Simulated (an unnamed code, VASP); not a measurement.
**One calculation of CsSnI3, two programs**

```
Cs Sn I
1.0
     6.20570    0.00000    0.00000
     0.00000    6.20570    0.00000
     0.00000    0.00000    6.20570
Cs Sn I
1 1 3
Direct
  0.00000 0.00000 0.98389
  0.50000 0.50000 0.50000
  0.00000 0.50000 0.50000
  0.50000 0.00000 0.50000
  0.50000 0.50000 0.00000
```

Alike in both runs: task single point; functional PBEsol; k mesh 6 × 6 × 6; occupations gaussian, width 0.03 eV; no spin polarisation.

|  | VASP | unnamed code |
| --- | --- | --- |
| version | VASP 6.6.1 | unnamed code |
| potentials or method | VASP PAW PBE potentials, release 64 (Cs_sv, Sn_d, I) | scalar-relativistic, plane waves, PAW |
| plane-wave cutoff (eV) | 520 | 420 |
| valence electrons in the cell | 44 | 74 |

```tsv
	VASP	unnamed code	unnamed code less VASP
gap on the k mesh at the Fermi level (eV)	0.26	0.27	+0.009
least direct gap on the mesh (eV)	0.26	0.27	+0.009
pressure (GPa)	-0.6	-0.6	0.00
rms of the force components (eV/Å)	0.003	0.003	+0.0002
```

VASP's potentials were made for PBE, not for PBEsol. Atom by atom the forces differ by 0.000 eV/Å (rms over components). VASP's potentials hold 44 valence electrons a cell and the unnamed code's 74, so a difference there can come from the potentials and not from the codes.

Spin-orbit coupling is off throughout.

Cost of the runs:

- unnamed code: 38 s of wall time on 1 thread of an Arm Neoverse V2, started by `dft run input.yaml --threads 1 --pin off --max-ram 2560MiB --backend cpu --events-out ev --progress --plain --runs-dir out`.

Each run was timed once on a shared host, so it is rough. A time includes anything else that the run computed. The unnamed code was a development build. These times show the scale of the cost.
